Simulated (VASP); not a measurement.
# W32Se63 (a cell with a defect) in VASP: single point with PBE

Aim: the single point of W32Se63 (a cell with a defect) with PBE.

Program: VASP 6.6.1. These are calculated values, not measurements. Logs are shortened: lines on timing, memory, paths and dates and some standing lists are left out, and cuts for length are marked.

## (1) The cell of the first run

The cell holds a defect, 95 atoms: a = 13.000 Å, b = 13.000 Å, c = 12.826 Å, α = 90.00°, β = 90.00°, γ = 120.00°.

## (2) Single point, PBE

The input, INCAR:

```
PREC = Accurate ; ENCUT = 400
EDIFF = 1E-6 ; ISMEAR = -1
SIGMA = 0.01 ; LREAL = Auto
LASPH = T ; NELM = 120
ALGO = Normal ; ISIF = 2
LWAVE = F ; LCHARG = F
GGA = PE ; NBANDS = 466
NELECT = 824.0 ; GGA_COMPAT = F
```

The input, KPOINTS:

```
Automatic mesh
0
Gamma
  1 1 1
```

The input, POSCAR:

```
W32Se63
1.0
   12.9997095243      0.0000001098      0.0000000000
   -6.4998548573     11.2580786350      0.0000000000
    0.0000000000      0.0000000000     12.8261208300
W Se
32 63
Direct
    0.1667036589      0.0836460539      0.7497142966
    0.0861170809      0.1682856992      0.2494926346
    0.1666983755      0.3334550894      0.7497031597
    0.0842233314      0.4165958547      0.2519257925
    0.1667440222      0.5835584116      0.7498557331
    0.0833557860      0.6669049870      0.2527058335
    0.1667621526      0.8335927243      0.7498674213
    0.0842132245      0.9180596559      0.2518990355
    0.4168545492      0.0836370090      0.7497196034
    0.3384991655      0.1772176778      0.2457685892
    0.4167411499      0.3335724205      0.7499283025
    0.3385434690      0.4117999241      0.2457613595
    0.4168557530      0.5835942276      0.7497060994
    0.3336500054      0.6660545942      0.2519270708
    0.4168180105      0.8336024435      0.7496959406
    0.3336681179      0.9180698594      0.2519272078
    0.6667729912      0.0835389885      0.7496571201
    0.5819660479      0.1682844844      0.2495197414
    0.6666713856      0.3334680557      0.7497133977
    0.5730677929      0.4117254890      0.2457850518
    0.6666792064      0.5836054331      0.7497227730
    0.5819648838      0.6641184488      0.2495084459
    0.6667679140      0.8336170180      0.7496580858
    0.5831889470      0.9168086764      0.2512026699
    0.9166999010      0.0835496759      0.7496649532
    0.8334446894      0.1670589158      0.2511995020
    0.9166977285      0.3334926687      0.7497046816
    0.8321984372      0.4165931109      0.2519291590
    0.9167241225      0.5835642288      0.7498866995
    0.8321767058      0.6660299860      0.2519234100
    0.9167168277      0.8335998520      0.7497140873
    0.8334415294      0.9168152748      0.2511912698
    0.0832009065      0.1668028980      0.8812078036
    0.1743397425      0.0909816536      0.3802678665
    0.0834918825      0.1669427316      0.6182492337
    0.1689471007      0.0838289211      0.1185315801
    0.0833357364      0.4168015690      0.8811922298
    0.1743851038      0.3338180407      0.3802618009
    0.0834724009      0.4168571809      0.6183879287
    0.1689839018      0.3355632326      0.1185389914
    0.0834187846      0.6669032535      0.8814026826
    0.1672744193      0.5829654440      0.3833446222
    0.0833972435      0.6669003118      0.6185656455
    0.1667577971      0.5834880763      0.1210881372
    0.0833506224      0.9169470076      0.8812091079
    0.1672838121      0.8347742856      0.3833297694
    0.0834982715      0.9170293393      0.6184043677
    0.1667806250      0.8337237498      0.1210884214
    0.3333515915      0.1667612627      0.8809626124
    0.4164502334      0.0910045732      0.3802757549
    0.3335958284      0.1672752951      0.6181963540
    0.4146855969      0.0838613764      0.1185455814
    0.3333198579      0.4169620035      0.8809611875
    0.3335849595      0.4167080473      0.6181840099
    0.4167307371      0.3335839671      0.1075948747
    0.3335132971      0.6669600781      0.8811898283
    0.4164567490      0.5759323197      0.3802852850
    0.3334511088      0.6668149080      0.6183975978
    0.4146744216      0.5813379704      0.1185369891
    0.3335250324      0.9169349103      0.8812069380
    0.4172264112      0.8338464032      0.3830812220
    0.3334599939      0.9170214002      0.6183951465
    0.4159645680      0.8332162532      0.1206576957
    0.5835180951      0.1667964603      0.8811936088
    0.6655808562      0.0846559027      0.3815689152
    0.5833671585      0.1669456536      0.6182569919
    0.6664718583      0.0837632541      0.1197257432
    0.5835517555      0.4169752997      0.8809774896
    0.6592957334      0.3338056366      0.3803058834
    0.5830362094      0.4167209982      0.6181983594
    0.6664491891      0.3355778235      0.1185470910
    0.5835161808      0.6671127262      0.8811956472
    0.6592504543      0.5758856892      0.3802903659
    0.5833777474      0.6668097906      0.6182524084
    0.6663794295      0.5812543180      0.1185430224
    0.5834708440      0.9169257748      0.8811845296
    0.6656032654      0.8313579789      0.3815696359
    0.5833898163      0.9168883312      0.6182548238
    0.6664927179      0.8331415204      0.1197132005
    0.8333910042      0.1668517765      0.8811927231
    0.9188929869      0.0846748943      0.3815753230
    0.8334315278      0.1669232579      0.6182591455
    0.9170946489      0.0837779610      0.1197012147
    0.8333645224      0.4167852081      0.8812155565
    0.9164231577      0.3330188674      0.3830676182
    0.8332876745      0.4168736894      0.6184061366
    0.9170612992      0.3342825566      0.1206573202
    0.8333826149      0.6669840880      0.8812239519
    0.9155015799      0.5829752247      0.3833351955
    0.8333032212      0.6668314439      0.6184041644
    0.9165251595      0.5834828309      0.1210958411
    0.8333794612      0.9169194019      0.8811854393
    0.9164182002      0.8338334336      0.3830541824
    0.8334243525      0.9168900190      0.6182695800
    0.9170334248      0.8331824164      0.1206417443
```

Potentials or basis: VASP PAW PBE potentials, release 64 (W_sv, Se).

Command:

```
> cat potpaw_PBE.64/W_sv/POTCAR potpaw_PBE.64/Se/POTCAR > POTCAR
> mpirun -np 1 vasp_gam > vasp.out
```

OUTCAR:

```text
PREC = Accurate
   ENCUT = 400
   EDIFF = 1E-6
   ISMEAR = -1
   LREAL = Auto
   LASPH = T
   NELM = 120
   ISIF = 2
   GGA = PE
   NELECT = 824.0

 ion  position               nearest neighbor table
   1  0.167  0.084  0.750-  49 2.52  47 2.52  35 2.52  33 2.52  45 2.52  51 2.53   3 3.25  25 3.25
                            11 3.25  31 3.25   7 3.25   9 3.25
   2  0.086  0.168  0.249-  34 2.51  38 2.51  40 2.52  36 2.52  83 2.53  81 2.53  10 3.22  12 3.23
                             4 3.24   8 3.24  26 3.28  32 3.28
   3  0.167  0.333  0.750-  53 2.52  39 2.52  35 2.52  33 2.52  37 2.52  54 2.52   1 3.25  25 3.25
                            11 3.25  27 3.25   5 3.25  13 3.25
   4  0.084  0.417  0.252-  44 2.52  42 2.52  87 2.53  85 2.53  40 2.53  38 2.55   2 3.24  14 3.24
                            26 3.25   6 3.26  28 3.28  12 3.34
   5  0.167  0.584  0.750-  43 2.52  37 2.52  56 2.52  58 2.52  39 2.52  41 2.52  29 3.25   7 3.25
                            27 3.25  15 3.25   3 3.25  13 3.25
   6  0.083  0.667  0.253-  48 2.53  44 2.53  91 2.53  89 2.53  46 2.53  42 2.53  14 3.26   8 3.26
                            28 3.26  16 3.26  30 3.26   4 3.26
   7  0.167  0.834  0.750-  43 2.52  60 2.52  45 2.52  47 2.52  62 2.52  41 2.52   5 3.25  29 3.25
                            31 3.25  15 3.25   9 3.25   1 3.25
   8  0.084  0.918  0.252-  48 2.52  46 2.52  95 2.53  93 2.53  36 2.53  34 2.55   2 3.24  16 3.24
                            32 3.25   6 3.26  30 3.28  10 3.34
   9  0.417  0.084  0.750-  49 2.52  62 2.52  66 2.52  64 2.52  60 2.52  51 2.53  19 3.25  17 3.25
[... 108 lines left out ...]
  94  0.833  0.917  0.618-  31 2.52  23 2.52  25 2.52
  95  0.917  0.833  0.121-  32 2.52  30 2.53   8 2.53

  LATTYP: Found a hexagonal cell.
 ALAT       =    12.9997095243
 C/A-ratio  =     0.9866467251

  Lattice vectors:

 A1 = (  12.9997095243,   0.0000001098,   0.0000000000)
 A2 = (  -6.4998548573,  11.2580786350,   0.0000000000)
 A3 = (   0.0000000000,   0.0000000000,  12.8261208300)

Analysis of symmetry for initial positions (statically):
=====================================================================
 Subroutine PRICEL returns:
 Original cell was already a primitive cell.

 Routine SETGRP: Setting up the symmetry group for a
 hexagonal supercell.

 Subroutine GETGRP returns: Found  1 space group operations
 (whereof  1 operations were pure point group operations)
 out of a pool of 24 trial point group operations.

The static configuration has the point symmetry C_1 .

Analysis of symmetry for dynamics (positions and initial velocities):
=====================================================================
 Subroutine PRICEL returns:
[... 277 lines left out ...]
   POTIM  = 0.5000    time-step for ionic-motion
   TEBEG  =    0.0;   TEEND  =   0.0 temperature during run
   PSTRESS=    0.0 pullay stress
   NELECT =     824.0000    total number of electrons
   NUPDOWN=      -1.0000    fix difference up-down
   EMIN   =  10.00;   EMAX   =-10.00  energy-range for DOS
   EFERMI =   0.00;   METHOD = LEGACY
   ISMEAR =    -1;   SIGMA  =   0.01  broadening in eV -4-tet -1-fermi 0-gaus
   EFERMI_NEDOS =   21; number of points for ismear=-14 and -15
   IALGO  =     38    algorithm
   IMIX   =      4    mixing-type and parameters
     AMIX     =   0.40;   BMIX     =  1.00
     AMIX_MAG =   1.60;   BMIX_MAG =  1.00
  volume/ion in A,a.u.               =      19.76       133.34
  Fermi-wavevector in a.u.,A,eV,Ry     =   1.244188  2.351175 21.061884  1.548005
  Thomas-Fermi vector in A             =   2.378466
   LORBIT       =      0    0 simple, 1 ext, 2 COOP (PROOUT), +10 PAW based schemes
   GGA     = PE    functional components
   LHFCALC =     F    Hartree Fock is set to
   AEXX    =    0.0000 exact exchange contribution
   IVDW    =     0    specifies the selected vdW correction
   LEPSILON=     F    determine dielectric tensor
   LRPA    =     F    only Hartree local field effects (RPA)
 non-spin polarized calculation
  energy-cutoff  :      400.00
  volume of cell :     1877.13
 maximum number of plane-waves:     17049
 NGX is ok and might be reduce to    90
   NGX = 43   NGY = 43   NGZ = 41

 number of electron     823.9999813 magnetization

 Free energy of the ion-electron system (eV)
  ---------------------------------------------------
  ext. energy  EPLUGINS =         0.00000000
  ---------------------------------------------------
  free energy    TOTEN  =      -696.28644179 eV

  energy without entropy =     -696.28644179  energy(sigma->0) =     -696.28644179

 E-fermi :   6.1855     XC(G=0): -10.8896

 val. band max:        5.8701574001   @ k =   0.0000   0.0000   0.0000
 cond. band min:       6.5108517060   @ k =   0.0000   0.0000   0.0000
 fundamental gap:      0.6406943059
 Fermi energy:         6.1854967318

 k-point     1 :       0.0000    0.0000    0.0000
  band No.  band energies     occupation
      1     -67.7720      2.00000
      2     -67.7700      2.00000
      3     -67.7699      2.00000
      4     -67.7655      2.00000
      5     -67.7623      2.00000
      6     -67.7622      2.00000
[... 416 lines left out ...]
    423       7.9285      0.00000
    424       7.9852      0.00000
 [bands above 424 left out]

------------------------ aborting loop because EDIFF is reached ----------------------------------------

  FORCE on cell =-STRESS in cart. coord.  units (eV):
  Direction    XX          YY          ZZ          XY          YZ          ZX
  --------------------------------------------------------------------------------------
  -------------------------------------------------------------------------------------
  Total       51.2216684     51.2172722     32.1520264     -0.0020502     -0.0215847     -0.0153109
  in kB       43.7190834     43.7153311     27.4426266     -0.0017499     -0.0184232     -0.0130683
  external PRESSURE =      38.2923470 kB  Pullay stress =       0.0000000 kB

 VOLUME and BASIS-vectors are now :
 -----------------------------------------------------------------------------
  energy-cutoff  :      400.00
  volume of cell :     1877.13
      direct lattice vectors                 reciprocal lattice vectors
    12.999709524  0.000000110  0.000000000     0.076924795  0.044412552  0.000000000
    -6.499854857 11.258078635  0.000000000    -0.000000001  0.088825103  0.000000000
     0.000000000  0.000000000 12.826120830     0.000000000  0.000000000  0.077965896

 POSITION                                       TOTAL-FORCE (eV/Angst)
 -----------------------------------------------------------------------------------
      1.62341      0.94169      9.61593         0.000879      0.001315      0.003472
      0.02566      1.89457      3.20002        -0.003080     -0.003703     -0.008083
     -0.00038      3.75406      9.61578        -0.000262     -0.002353     -0.000898
     -1.61293      4.69007      3.23123         0.001649     -0.000811     -0.003626
     -1.62542      6.56975      9.61774         0.000349      0.000299      0.001118
     -3.25118      7.50807      3.24124         0.001211     -0.001612      0.005834
[... 87 lines left out ...]
      4.87462     10.32242      7.93000         0.000336     -0.001186     -0.043938
      6.50560      9.38003      1.54737         0.001114     -0.002663     -0.043218
 -----------------------------------------------------------------------------------
    total drift:                               -0.017465      0.085170      0.066434

  FREE ENERGIE OF THE ION-ELECTRON SYSTEM (eV)
  ---------------------------------------------------
  free  energy   TOTEN  =      -696.2864417859 eV

  energy  without entropy=     -696.2864417859  energy(sigma->0) =     -696.28644179
```

It took 45 min on 1 thread of AMD EPYC 7R13, shared host; peak memory 1.2 GiB.

Results:

```
Free energy   : -696.2864 eV
Largest force : 0.064 eV/Å
```

Forces in eV/Å, atoms in the order of the input:
```
W    0.001  0.001  0.003
W   -0.003 -0.004 -0.008
W    0.000 -0.002 -0.001
W    0.002 -0.001 -0.004
W    0.000  0.000  0.001
W    0.001 -0.002  0.006
W    0.000 -0.006 -0.002
W    0.001 -0.001  0.002
W    0.000  0.001  0.000
W    0.003 -0.005  0.001
W    0.000 -0.001  0.004
W   -0.001 -0.007  0.001
W   -0.001  0.001  0.003
W   -0.003  0.001  0.002
W    0.000 -0.001  0.001
W   -0.005  0.001 -0.003
W    0.001  0.001  0.000
W    0.008  0.000 -0.014
W    0.000 -0.004  0.000
W   -0.001  0.003  0.002
W    0.000  0.001  0.002
W    0.000  0.006 -0.011
W    0.000 -0.005 -0.005
W    0.006  0.000  0.000
W    0.000 -0.001  0.000
W   -0.002 -0.008  0.003
W    0.000  0.001 -0.001
W    0.000 -0.001 -0.001
W    0.001  0.000 -0.002
W    0.003  0.000  0.000
W    0.000  0.001 -0.002
W   -0.005  0.004  0.000
Se   0.000  0.003  0.049
Se  -0.010  0.009  0.052
Se   0.001 -0.001 -0.049
Se   0.006  0.011 -0.040
Se  -0.001  0.000  0.053
Se  -0.009  0.001  0.048
Se   0.001  0.000 -0.045
Se   0.001  0.005 -0.047
Se   0.000  0.002  0.049
Se  -0.003 -0.004  0.055
Se  -0.001  0.001 -0.048
Se  -0.002  0.001 -0.047
Se  -0.005  0.004  0.048
Se   0.001  0.009  0.050
Se   0.000 -0.003 -0.046
Se  -0.001 -0.001 -0.057
Se  -0.003 -0.004  0.044
Se   0.008  0.007  0.050
Se   0.000  0.000 -0.063
Se  -0.004  0.010 -0.040
Se  -0.003  0.005  0.045
Se   0.000  0.000 -0.047
Se  -0.005  0.003 -0.044
Se   0.001  0.001  0.050
Se  -0.005 -0.009  0.056
Se  -0.001 -0.002 -0.055
Se   0.008  0.006 -0.048
Se   0.004  0.003  0.050
Se   0.003 -0.003  0.053
Se  -0.001 -0.002 -0.046
Se   0.002 -0.002 -0.046
Se   0.000  0.003  0.052
Se   0.003 -0.007  0.054
Se   0.000  0.000 -0.048
Se   0.002 -0.004 -0.052
Se   0.002  0.004  0.044
Se   0.002  0.001  0.046
Se   0.003  0.000 -0.048
Se  -0.004 -0.002 -0.046
Se  -0.001  0.005  0.045
Se   0.007 -0.009  0.053
Se   0.000 -0.001 -0.047
Se  -0.004  0.011 -0.045
Se  -0.003  0.003  0.049
Se  -0.001 -0.010  0.046
Se   0.001 -0.001 -0.043
Se  -0.002 -0.001 -0.038
Se  -0.002  0.001  0.048
Se   0.000 -0.013  0.051
Se   0.000 -0.003 -0.064
Se  -0.001 -0.004 -0.051
Se   0.000  0.001  0.052
Se   0.002  0.000  0.054
Se   0.001 -0.003 -0.047
Se   0.000  0.006 -0.047
Se   0.000 -0.002  0.050
Se   0.002 -0.001  0.052
Se  -0.001  0.000 -0.054
Se   0.003  0.000 -0.049
Se   0.000  0.002  0.052
Se   0.000  0.001  0.055
Se   0.000 -0.001 -0.044
Se   0.001 -0.003 -0.043
```

Levels at points of the mesh, in eV from the Fermi level:
```csv
k point,band 410,band 411,band 412,band 413,band 414,band 415
"(0.00, 0.00, 0.00)",-0.34,-0.32,-0.32,0.33,1.25,1.25
```

Caveat: the k points lie up to 0.56 Å⁻¹ apart; the cell carries a net charge on a neutralising background, which shifts energy and pressure; the cell is charged against a uniform background, so pressure and absolute levels hang on convention; spin-orbit coupling is left out, which moves the levels of the heavy elements.
